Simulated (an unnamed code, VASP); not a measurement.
## One calculation of MgC, two programs

INCAR

```
SYSTEM = MgC
ALGO     = Normal         ! electronic algorithm
EDIFF    = 1E-6           ! SCF threshold, eV
EDIFFG   = -0.04          ! ionic threshold
ENCUT    = 600            ! plane-wave cutoff, eV
GGA      = PE             ! functional
IBRION   = 2              ! ionic algorithm
ISIF     = 3              ! what is computed and relaxed
ISMEAR   = 0              ! smearing method
LASPH    = .TRUE.         ! aspherical terms in the spheres
LCHARG   = .FALSE.        ! write CHGCAR
LREAL    = .FALSE.        ! projectors in reciprocal space
LWAVE    = .FALSE.        ! write WAVECAR
NELM     = 80             ! most SCF steps
NSW      = 90             ! ionic steps
PREC     = Accurate       ! precision mode
SIGMA    = 0.1            ! smearing width, eV
```

KPOINTS

```
k-points
0
G
  6 6 6
  0 0 0
```

POSCAR

```
MgC
1.0
    1.6999846769     -4.4854325427      0.0000000000
    1.6999846769      4.4854325427      0.0000000000
    0.0000000000      0.0000000000      3.3769965879
Mg C
2 2
Direct
    0.8540000000      0.1460000000      0.7500000000
    0.1460000000      0.8540000000      0.2500000000
    0.5500000000      0.4500000000      0.7500000000
    0.4500000000      0.5500000000      0.2500000000
```

Input for the unnamed code:

```yaml
crystal:
  lattice:
    - [1.6999846769, -4.4854325427, 0.0]
    - [1.6999846769, 4.4854325427, 0.0]
    - [0.0, 0.0, 3.3769965879]
  atoms:
    - { symbol: Mg, position: [0.854, 0.146, 0.75] }
    - { symbol: Mg, position: [0.146, 0.854, 0.25] }
    - { symbol: C, position: [0.55, 0.45, 0.75] }
    - { symbol: C, position: [0.45, 0.55, 0.25] }
basis:
  ecutwfc: 420
kpoints:
  mp_grid: { grid: [6, 6, 6] }
hamiltonian:
  xc: pbe
scf:
  occupations: { method: gaussian, width: 0.1 }
  lower_state_search: "off"
output:
  forces: true
  stress: true
  eigenvalues: true
relax:
  adjacent_minimum: "off"
  f_tol: 0.04
  max_steps: 70
  cell: { stress_tol: 0.4 }
```

Alike in both runs: task relaxation of cell and atoms; functional PBE; k mesh 6 × 6 × 6; occupations gaussian, width 0.1 eV; no spin polarisation.

|  | VASP | unnamed code |
| --- | --- | --- |
| version | VASP 6.6.1 | unnamed code |
| potentials or method | VASP PAW PBE potentials, release 64 (Mg, C), cutoff 600 eV | scalar-relativistic, plane waves, PAW |
| valence electrons in the cell | 12 | 28 |

|  | VASP | unnamed code | unnamed code less VASP |
| --- | --- | --- | --- |
| gap on the k mesh at the Fermi level, each at its own relaxed structure (eV) | none | none | - |
| relaxed volume (Å³/atom) | 10.32 | 10.38 | +0.064 |
| relaxed cell length with the largest relative difference (Å) | 4.513 | 4.545 | +0.0318 |

A gap of «none» marks a metal or a gap that the smearing closes. VASP's potentials hold 12 valence electrons a cell and the unnamed code's 28, so a difference there can come from the potentials and not from the codes.

Noted on VASP's run: the volume moved by over 15 %.

Run times:

|  | unnamed code | VASP |
| --- | --- | --- |
| wall time | 21 s | not given |
| run on | 1 thread | 1 core |
| processor | Arm Neoverse V2 | Intel Xeon 6975P-C (Granite Rapids) |
| launch command | `dft run input.yaml --threads 1 --pin off --max-ram 2560MiB --backend cpu --events-out ev --progress --plain --runs-dir out` | `mpirun -np 1 vasp_std > vasp.out` |

Each time is that of a single run on a host shared with other jobs, which can slow it. The unnamed code's time covers its whole relaxation, of 10 steps. The unnamed code was a development build. These times show the scale of the cost.
